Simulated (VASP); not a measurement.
The system is Ta3Si2.

```
Ta Si
1.0
     1.71466    0.98996    7.94831
    -1.71466    0.98996    7.94831
     0.00000   -1.97992    7.94831
Ta Si
3 2
Direct
  0.00000 0.00000 0.00000
  0.20950 0.20950 0.20950
  0.79050 0.79050 0.79050
  0.40000 0.40000 0.40000
  0.60000 0.60000 0.60000
```

```yaml
Program: VASP 6.6.1
Task: relaxation of cell and atoms
Functional: PBE
Potentials_or_basis: VASP PAW PBE potentials, release 64 (Ta_pv, Si)
Cutoff: 600 eV
k_mesh: 6 × 6 × 6
Occupations: gaussian, width 0.1 eV
Spin: no spin polarisation
```

At the start: pressure 17.0 GPa; volume 16.19 Å³/atom.

Problem. Where does the relaxation end?

Solution. Over 13 steps the energy falls by 114.6 meV/atom and the volume is 17.53 Å³/atom (+8.3 %); space group R-3m (No. 166, to 0.1 Å) before and after.

Step by step:
```
step  energy change (eV)  largest force (eV/Å)  pressure (GPa)  volume (Å³)
   1              0.0000                1.9765           16.96        80.95
   2              0.4633                0.3219          -18.75       102.73
   3             -0.4896                0.7536           -2.22        89.21
   4             -0.4909                0.7937           -1.52        88.81
   5             -0.5525                0.1422            0.01        87.83
   6             -0.5579                0.1171            0.68        87.47
   7             -0.5667                0.1375           -0.79        88.12
   8             -0.5667                0.1364           -0.71        88.08
   9             -0.5698                0.1611            0.44        87.41
  10             -0.5698                0.1514            0.32        87.48
  11             -0.5722                0.0982            0.08        87.57
  12             -0.5730                0.0438           -0.19        87.67
  13             -0.5730                0.0398           -0.17        87.66
```

Final structure:
```yaml
crystal:
  lattice:
    - [1.72522, 0.99605, 8.50238]
    - [-1.72522, 0.99605, 8.50238]
    - [0.00000, -1.99211, 8.50238]
  atoms:
    - { symbol: Ta, position: [0.00000, 0.00000, 0.00000] }
    - { symbol: Ta, position: [0.20738, 0.20738, 0.20738] }
    - { symbol: Ta, position: [0.79262, 0.79262, 0.79262] }
    - { symbol: Si, position: [0.39666, 0.39666, 0.39666] }
    - { symbol: Si, position: [0.60334, 0.60334, 0.60334] }
```

Time and hardware: the PBE cell relaxation behind this (5 atoms in its input) needed 27 min of wall time on one MPI rank of Intel Xeon 6975P-C (Granite Rapids). Command: `mpirun -np 1 vasp_std > vasp.out`. The host was shared with other jobs, which can slow a run.
